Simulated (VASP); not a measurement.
# Pt4WSe2 (an interface model): single point with PBEsol+D4

Pt4WSe2 (an interface model):

```
Pt Se W
1.0
     5.51345    0.00000    0.00000
    -2.75672    4.77479    0.00000
     0.00000    0.00000   24.76169
Pt Se W
12 6 3
Direct
  0.00000 0.00000 0.28269
  0.00000 0.50000 0.28269
  0.50000 0.00000 0.28269
  0.50000 0.50000 0.28269
  0.33441 0.16591 0.37455
  0.33149 0.66559 0.37455
  0.83333 0.16667 0.37362
  0.83409 0.66851 0.37455
  0.66893 0.33580 0.46577
  0.66420 0.83313 0.46577
  0.16687 0.33107 0.46577
  0.16667 0.83333 0.46948
  0.83333 0.16667 0.56572
  0.50000 0.50000 0.56602
  0.16667 0.83333 0.56799
  0.83333 0.16667 0.70521
  0.50000 0.50000 0.70516
  0.16667 0.83333 0.70429
  0.16652 0.49687 0.63597
  0.83035 0.83348 0.63597
  0.50313 0.16965 0.63597
```

* Program: VASP 6.6.1
* Task: single point
* Functional: PBEsol
* Dispersion: D4
* Potentials or basis: VASP PAW PBE potentials, release 64 (Pt, Se, W_sv)
* Cutoff: 400 eV
* k mesh: 6 × 6 × 1
* Occupations: methfessel-paxton, width 0.1 eV
* Spin: no spin polarisation
* Dipole correction: yes
* Further INCAR settings: ALGO = Normal; EDIFF = 1e-06; NBANDS = 115; NELMDL = -8

```yaml
Largest_force: 0.209 eV/Å
Band_gap_on_the_k_mesh: zero (bands 99 and 100 overlap by 0.80 eV)
Dispersion_energy_per_atom: -0.321 eV
```

Forces on the atoms (eV/Å):
```
Pt   0.021  0.009  0.086
Pt  -0.019  0.014  0.086
Pt  -0.003 -0.023  0.086
Pt   0.000  0.000 -0.209
Pt  -0.005 -0.010  0.010
Pt  -0.006  0.009  0.010
Pt   0.000  0.000 -0.001
Pt   0.011  0.001  0.010
Pt  -0.008 -0.005 -0.017
Pt   0.008 -0.005 -0.017
Pt   0.000  0.010 -0.017
Pt   0.000  0.000 -0.047
Se   0.000  0.000 -0.060
Se   0.000  0.000 -0.065
Se   0.000  0.000 -0.023
Se   0.000  0.000  0.070
Se   0.000  0.000  0.070
Se   0.000  0.000  0.071
W    0.000  0.000 -0.015
W    0.000  0.000 -0.015
W    0.000  0.000 -0.015
```

Levels at points of the mesh, in eV from the Fermi level:
```csv
k point,band 96,band 97,band 98,band 99,band 100,band 101,band 102,band 103
"(0.00, 0.00, 0.00)",0.26,0.43,0.43,0.51,0.64,0.66,0.66,0.82
"(0.50, 0.00, 0.00)",-0.44,-0.31,-0.26,-0.07,0.00,0.07,0.25,0.33
```

Run time: 45 min on 1 thread of Oxide Virtual Turin-like Processor, with other jobs on the host, peak memory 0.62 GiB.

Caveat: the PAW data sets were made with another functional, which shifts forces and pressure a little; spin-orbit coupling is left out, which moves the levels of the heavy elements.
